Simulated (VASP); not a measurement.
# Co (P6/mmm) in VASP: notebook

Runs on Co. Level: revPBE. Tasks: single point.

Everything below comes from runs of VASP 6.6.1. Logs are shortened: lines on timing, memory, paths and dates and some standing lists are left out, and cuts for length are marked.

## 1. The cell of the first run

The structure is hexagonal, space group P6/mmm (No. 191). The conventional cell has a = 3.932 Å, b = 3.932 Å, c = 2.411 Å, α = 90.00°, β = 90.00°, γ = 120.00°. Within 3.2 Å of Co (site symmetry 6/mmm) lie 14 Co at 2.41 to 2.57 Å. Within 3.0 Å of Co (site symmetry -6m2) lie 11 Co at 2.27 to 2.57 Å.

## 2. Single point, revPBE

Input file INCAR:

```
PREC     = Accurate       # precision mode
ENCUT    = 520            # plane-wave cutoff, eV
EDIFF    = 1E-6           # SCF threshold, eV
ISMEAR   = -1             # smearing method
SIGMA    = 0.1            # smearing width, eV
LREAL    = False          # projectors in reciprocal space
LASPH    = True           # aspherical terms in the spheres
NELM     = 80             # most SCF steps
ALGO     = Normal         # electronic algorithm
ISIF     = 2              # what is computed and relaxed
LWAVE    = False          # write WAVECAR
LCHARG   = True           # write CHGCAR
GGA      = RE             # functional
LELF     = True           # ELF
LVHAR    = True         
NBANDS   = 20             # bands
```

Input file KPOINTS:

```
regular mesh
0
Gamma
  9 9 13
```

Input file POSCAR:

```
Co
1.0
    3.9319555098      0.0000000000      0.0000000000
   -1.9659777549      3.4051733581      0.0000000000
    0.0000000000      0.0000000000      2.4109379996
Co
3
Direct
    0.0000000000      0.0000000000      0.0000000000
    0.3333333333      0.6666666667      0.5000000000
    0.6666666667      0.3333333333      0.5000000000
```

Potentials or basis: VASP PAW PBE potentials, release 64 (Co).

Command:

```console
$ cat potpaw_PBE.64/Co/POTCAR > POTCAR
$ mpirun -np 1 vasp_std > vasp.out
```

OUTCAR:

```text
PREC = Accurate
   ENCUT = 520
   EDIFF = 1E-6
   ISMEAR = -1
   LREAL = False
   LASPH = True
   NELM = 80
   ISIF = 2
   GGA = RE

 ion  position               nearest neighbor table
   1  0.000  0.000  0.000-   2 2.57   3 2.57   2 2.57   3 2.57   3 2.57   3 2.57   2 2.57   2 2.57
                             3 2.57   3 2.57   2 2.57   2 2.57
   2  0.333  0.667  0.500-   3 2.27   3 2.27   3 2.27   1 2.57   1 2.57   1 2.57   1 2.57   1 2.57
                             1 2.57
   3  0.667  0.333  0.500-   2 2.27   2 2.27   2 2.27   1 2.57   1 2.57   1 2.57   1 2.57   1 2.57
                             1 2.57

  LATTYP: Found a hexagonal cell.
 ALAT       =     3.9319555098
 C/A-ratio  =     0.6131651270

  Lattice vectors:

 A1 = (   3.9319555098,   0.0000000000,   0.0000000000)
 A2 = (  -1.9659777549,   3.4051733581,   0.0000000000)
 A3 = (   0.0000000000,   0.0000000000,   2.4109379996)

Analysis of symmetry for initial positions (statically):
=====================================================================
 Subroutine PRICEL returns:
 Original cell was already a primitive cell.

 Routine SETGRP: Setting up the symmetry group for a
 hexagonal supercell.

 Subroutine GETGRP returns: Found 24 space group operations
 (whereof 24 operations were pure point group operations)
 out of a pool of 24 trial point group operations.

The static configuration has the point symmetry D_6h.

Analysis of symmetry for dynamics (positions and initial velocities):
=====================================================================
 Subroutine PRICEL returns:
 Original cell was already a primitive cell.

 Routine SETGRP: Setting up the symmetry group for a
 hexagonal supercell.

 Subroutine GETGRP returns: Found 24 space group operations
 (whereof 24 operations were pure point group operations)
 out of a pool of 24 trial point group operations.

The dynamic configuration has the point symmetry D_6h.

 Subroutine INISYM returns: Found 24 space group operations
 (whereof 24 operations are pure point group operations),
 and found     1 'primitive' translations

----------------------------------------------------------------------------------------

                                     Primitive cell

  volume of cell :      32.2800

  direct lattice vectors                    reciprocal lattice vectors
     3.931955510  0.000000000  0.000000000     0.254326377  0.146835402  0.000000000
    -1.965977755  3.405173358  0.000000000     0.000000000  0.293670805  0.000000000
     0.000000000  0.000000000  2.410938000     0.000000000  0.000000000  0.414776324

  length of vectors
     3.931955510  3.931955510  2.410938000     0.293670805  0.293670805  0.414776324

  position of ions in fractional coordinates (direct lattice)
     0.000000000  0.000000000  0.000000000
     0.333333333  0.666666667  0.500000000
     0.666666667  0.333333333  0.500000000

  ion indices of the primitive-cell ions
   primitive index   ion index
                 1           1
                 2           2
                 3           3

----------------------------------------------------------------------------------------

 KPOINTS: regular mesh

Automatic generation of k-mesh.
 Grid dimensions read from file:
 generate k-points for:    9    9   13

 Generating k-lattice:

  Cartesian coordinates                     Fractional coordinates (reciprocal lattice)
     0.028258486  0.016315045  0.000000000     0.111111111 -0.000000000  0.000000000
     0.000000000  0.032630089  0.000000000     0.000000000  0.111111111  0.000000000
     0.000000000  0.000000000  0.031905871     0.000000000  0.000000000  0.076923077

  Length of vectors
     0.032630089  0.032630089  0.031905871

  Shift w.r.t. Gamma in fractional coordinates (k-lattice)
     0.000000000  0.000000000  0.000000000

 Subroutine IBZKPT returns following result:
 ===========================================

 Found     84 irreducible k-points:

 Following reciprocal coordinates:
            Coordinates               Weight
  0.000000  0.000000  0.000000      1.000000
  0.111111 -0.000000  0.000000      6.000000
  0.222222  0.000000  0.000000      6.000000
  0.333333  0.000000  0.000000      6.000000
  0.444444  0.000000  0.000000      6.000000
  0.111111  0.111111  0.000000      6.000000
[... 16 lines left out ...]
  0.333333  0.222222  0.076923     24.000000
  0.333333  0.333333  0.076923      4.000000
 [... further k-points ...]
   k-points           NKPTS =     84   k-points in BZ     NKDIM =     84   number of bands    NBANDS=     20
   number of dos      NEDOS =    301   number of ions     NIONS =      3
   total plane-waves  NPLWV =  16200
   dimension x,y,z NGX =    30 NGY =   30 NGZ =   18
   dimension x,y,z NGXF=    60 NGYF=   60 NGZF=   36
   ions per type =               3
   NGX,Y,Z   is equivalent  to a cutoff of  12.68, 12.68, 12.41 a.u.
   NGXF,Y,Z  is equivalent  to a cutoff of  25.37, 25.37, 24.82 a.u.
 SYSTEM =  unknown system
   PREC   = accura    normal or accurate (medium, high low for compatibility)
   ISTART =      0    job   : 0-new  1-cont  2-samecut
   ICHARG =      2    charge: 1-file 2-atom 10-const
   ISPIN  =      1    spin polarized calculation?
   LNONCOLLINEAR =      F non collinear calculations
   LSORBIT =      F    spin-orbit coupling
   LASPH  =      T    aspherical Exc in radial PAW
   ENCUT  =  520.0 eV  38.22 Ry    6.18 a.u.   7.31  7.31  4.48*2*pi/ulx,y,z
   NELM   =     80;   NELMIN=  2; NELMDL= -5     # of ELM steps
   EDIFF  = 0.1E-05   stopping-criterion for ELM
   LREAL  =      F    real-space projection
   EDIFFG = 0.1E-04   stopping-criterion for IOM
   NSW    =      0    number of steps for IOM
   IBRION =     -1    ionic relax: 0-MD 1-quasi-New 2-CG
   NFREE  =      0    steps in history (QN), initial steepest desc. (CG)
   ISIF   =      2    stress and relaxation
   ISYM   =      2    0-nonsym 1-usesym 2-fastsym
   POTIM  = 0.5000    time-step for ionic-motion
   TEBEG  =    0.0;   TEEND  =   0.0 temperature during run
   PSTRESS=    0.0 pullay stress
   NELECT =      27.0000    total number of electrons
   NUPDOWN=      -1.0000    fix difference up-down
   EMIN   =  10.00;   EMAX   =-10.00  energy-range for DOS
   EFERMI =   0.00;   METHOD = LEGACY
   ISMEAR =    -1;   SIGMA  =   0.10  broadening in eV -4-tet -1-fermi 0-gaus
   EFERMI_NEDOS =   21; number of points for ismear=-14 and -15
   IALGO  =     38    algorithm
   IMIX   =      4    mixing-type and parameters
     AMIX     =   0.40;   BMIX     =  1.00
     AMIX_MAG =   1.60;   BMIX_MAG =  1.00
  volume/ion in A,a.u.               =      10.76        72.61
  Fermi-wavevector in a.u.,A,eV,Ry     =   1.542475  2.914855 32.371377  2.379229
  Thomas-Fermi vector in A             =   2.648274
   LORBIT       =      0    0 simple, 1 ext, 2 COOP (PROOUT), +10 PAW based schemes
   GGA     = RE    functional components
   LHFCALC =     F    Hartree Fock is set to
   AEXX    =    0.0000 exact exchange contribution
   IVDW    =     0    specifies the selected vdW correction
   LEPSILON=     F    determine dielectric tensor
   LRPA    =     F    only Hartree local field effects (RPA)
 non-spin polarized calculation
  energy-cutoff  :      520.00
  volume of cell :       32.28
 maximum number of plane-waves:       903
 NGX is ok and might be reduce to    30
   NGX = 15   NGY = 15   NGZ =  9

 number of electron      27.0000009 magnetization

 Free energy of the ion-electron system (eV)
  ---------------------------------------------------
  ext. energy  EPLUGINS =         0.00000000
  ---------------------------------------------------
  free energy    TOTEN  =       -18.87197299 eV

  energy without entropy =      -18.56396060  energy(sigma->0) =      -18.71796679

 E-fermi :  10.3714     XC(G=0): -13.3790

 val. band max:       10.3698094275   @ k =   0.4444   0.0000   0.0000
 cond. band min:      10.3722314968   @ k =   0.1111   0.1111   0.2308
 fundamental gap:      0.0024220693
 Fermi energy:        10.3714350149

 k-point     1 :       0.0000    0.0000    0.0000
  band No.  band energies     occupation
      1       1.5222      2.00000
      2       6.3435      2.00000
      3       7.5752      2.00000
      4       7.5752      2.00000
      5       7.5914      2.00000
      6       7.5914      2.00000
[... 12 lines left out ...]
     19      17.2939      0.00000
     20      17.2939      0.00000

 k-point     2 :       0.1111   -0.0000    0.0000
  band No.  band energies     occupation
      1       1.6973      2.00000
      2       6.3569      2.00000
      3       7.1519      2.00000
      4       7.3613      2.00000
      5       7.5910      2.00000
      6       7.9785      2.00000
[... 12 lines left out ...]
     19      18.1246      0.00000
     20      19.1307      0.00000

 k-point     3 :       0.2222    0.0000    0.0000
  band No.  band energies     occupation
      1       2.2107      2.00000
      2       6.2530      2.00000
      3       6.7670      2.00000
      4       7.2555      2.00000
      5       7.2954      2.00000
      6       8.0776      2.00000
[... 12 lines left out ...]
     19      18.0267      0.00000
     20      21.1183      0.00000

 k-point     4 :       0.3333    0.0000    0.0000
  band No.  band energies     occupation
      1       3.0230      2.00000
      2       5.8950      2.00000
      3       6.2585      2.00000
      4       7.1871      2.00000
      5       7.3502      2.00000
      6       7.9377      2.00000
[... 12 lines left out ...]
     19      17.9172      0.00000
     20      23.2451      0.00000

 k-point     5 :       0.4444    0.0000    0.0000
  band No.  band energies     occupation
      1       4.0526      2.00000
      2       5.1568      2.00000
      3       5.8041      2.00000
      4       7.4218      2.00000
      5       7.4483      2.00000
      6       7.7021      2.00000
[... 12 lines left out ...]
     19      17.8691      0.00000
     20      25.5044      0.00000

 k-point     6 :       0.1111    0.1111    0.0000
  band No.  band energies     occupation
      1       2.0414      2.00000
      2       6.3165      2.00000
      3       6.8797      2.00000
      4       7.0484      2.00000
      5       7.7340      2.00000
      6       7.9646      2.00000
[... 12 lines left out ...]
     19      19.0988      0.00000
     20      19.1559      0.00000

 k-point     7 :       0.2222    0.1111    0.0000
  band No.  band energies     occupation
      1       2.7030      2.00000
      2       6.0404      2.00000
      3       6.4508      2.00000
      4       7.0779      2.00000
      5       7.5935      2.00000
      6       8.0259      2.00000
[... 12 lines left out ...]
     19      18.8142      0.00000
     20      20.9234      0.00000
[... 277 lines left out ...]
 k-point    20 :       0.3333    0.1111    0.0769
  band No.  band energies     occupation
      1       3.7617      2.00000
      2       5.6831      2.00000
      3       6.0170      2.00000
      4       7.3427      2.00000
      5       7.5305      2.00000
      6       7.9161      2.00000
[... 12 lines left out ...]
     19      18.6976      0.00000
     20      23.1805      0.00000

 k-point    21 :       0.4444    0.1111    0.0769
  band No.  band energies     occupation
      1       4.7168      2.00000
      2       4.8731      2.00000
      3       5.8304      2.00000
      4       7.5357      2.00000
      5       7.6170      2.00000
      6       7.6657      2.00000
[... 12 lines left out ...]
     19      18.6430      0.00000
     20      25.5292      0.00000

 k-point    22 :       0.2222    0.2222    0.0769
  band No.  band energies     occupation
      1       3.6097      2.00000
      2       5.7863      2.00000
      3       6.1217      2.00000
      4       7.2958      2.00000
      5       7.7398      2.00000
      6       8.0173      2.00000
[... 12 lines left out ...]
     19      20.6166      0.00000
     20      20.6932      0.00000

 k-point    23 :       0.3333    0.2222    0.0769
  band No.  band energies     occupation
      1       4.5030      2.00000
      2       5.3388      2.00000
      3       5.7545      2.00000
      4       7.5565      2.00000
      5       7.6864      2.00000
      6       7.8624      2.00000
[... 12 lines left out ...]
     19      20.4757      0.00000
     20      22.8746      0.00000

 k-point    24 :       0.3333    0.3333    0.0769
  band No.  band energies     occupation
      1       4.9905      2.00000
      2       5.3613      2.00000
      3       5.3613      2.00000
      4       7.6904      2.00000
      5       7.6904      2.00000
      6       7.8935      2.00000
[... 12 lines left out ...]
     19      22.6817      0.00000
     20      22.8168      0.00000

 [... further k-points ...]

------------------------ aborting loop because EDIFF is reached ----------------------------------------

  FORCE on cell =-STRESS in cart. coord.  units (eV):
  Direction    XX          YY          ZZ          XY          YZ          ZX
  --------------------------------------------------------------------------------------
  -------------------------------------------------------------------------------------
  Total       -0.0783461     -0.0783461     -0.0972724     -0.0000000     -0.0000000     -0.0000000
  in kB       -3.8886069     -3.8886069     -4.8279894     -0.0000000     -0.0000000     -0.0000000
  external PRESSURE =      -4.2017344 kB  Pullay stress =       0.0000000 kB

 VOLUME and BASIS-vectors are now :
 -----------------------------------------------------------------------------
  energy-cutoff  :      520.00
  volume of cell :       32.28
      direct lattice vectors                 reciprocal lattice vectors
     3.931955510  0.000000000  0.000000000     0.254326377  0.146835402  0.000000000
    -1.965977755  3.405173358  0.000000000     0.000000000  0.293670805  0.000000000
     0.000000000  0.000000000  2.410938000     0.000000000  0.000000000  0.414776324

 POSITION                                       TOTAL-FORCE (eV/Angst)
 -----------------------------------------------------------------------------------
      0.00000      0.00000      0.00000         0.000000      0.000000      0.000000
     -0.00000      2.27012      1.20547        -0.000000     -0.000000      0.000000
      1.96598      1.13506      1.20547         0.000000      0.000000      0.000000
 -----------------------------------------------------------------------------------
    total drift:                               -0.000000      0.000000      0.000000

  FREE ENERGIE OF THE ION-ELECTRON SYSTEM (eV)
  ---------------------------------------------------
  free  energy   TOTEN  =       -18.8719729852 eV

  energy  without entropy=      -18.5639605992  energy(sigma->0) =      -18.71796679
```

Wall time 2 min (1 thread of AMD EPYC 7R13, shared host); peak memory 0.14 GiB.

What came out:

| Quantity | Value |
| --- | --- |
| Free energy | -18.8720 eV |
| Pressure | -0.4 GPa |

Caveat: the PAW data sets were made with another functional, which shifts forces and pressure a little; the run has no spin polarisation. Spin polarisation is off, so any magnetic state and its effect on volume and gap are missing.

## 3. Single point, revPBE (volume scaled by 1.04)

Input file INCAR:

```
PREC = Accurate
ENCUT = 520
EDIFF = 1E-7
ISMEAR = -1
SIGMA = 0.1
LREAL = False
LASPH = True
NELM = 60
ALGO = Normal
ISIF = 2
LWAVE = False
LCHARG = False
GGA = RE
NBANDS = 20
```

Input file KPOINTS:

```
regular mesh
0
Gamma
  10 10 15
```

Input file POSCAR:

```
Co
1.0
    3.9836977002      0.0000000000      0.0000000000
   -1.9918488501      3.4499834094      0.0000000000
    0.0000000000      0.0000000000      2.4426645063
Co
3
Direct
    0.0000000000      0.0000000000      0.0000000000
    0.3333333333      0.6666666667      0.5000000000
    0.6666666667      0.3333333333      0.5000000000
```

Potentials or basis: VASP PAW PBE potentials, release 64 (Co).

Command:

```console
$ cat potpaw_PBE.64/Co/POTCAR > POTCAR
$ mpirun -np 1 vasp_std > vasp.out
```

It took 2.9 min on 1 thread of AMD EPYC 7R13, shared host; peak memory 0.15 GiB.

The run converged. Its results:

```yaml
Free_energy: -18.8346 eV
Pressure: -8.4 GPa
```

Stress tensor (GPa, compression positive):
```
-8.58  0.00  0.00
 0.00 -8.58  0.00
 0.00  0.00 -7.90
```

Levels at points of the mesh, in eV from the Fermi level:
```tsv
k point	band 10	band 11	band 12	band 13	band 14	band 15	band 16	band 17	band 18	band 19
(0.00, 0.00, 0.00)	-1.39	-0.88	-0.88	-0.84	-0.84	0.40	0.40	6.70	6.70	6.71
(0.50, 0.00, 0.00)	-0.77	-0.74	-0.16	0.05	0.07	0.09	0.20	0.39	0.42	7.17
```

Caveat: the PAW data sets were made with another functional, which shifts forces and pressure a little; the run has no spin polarisation.
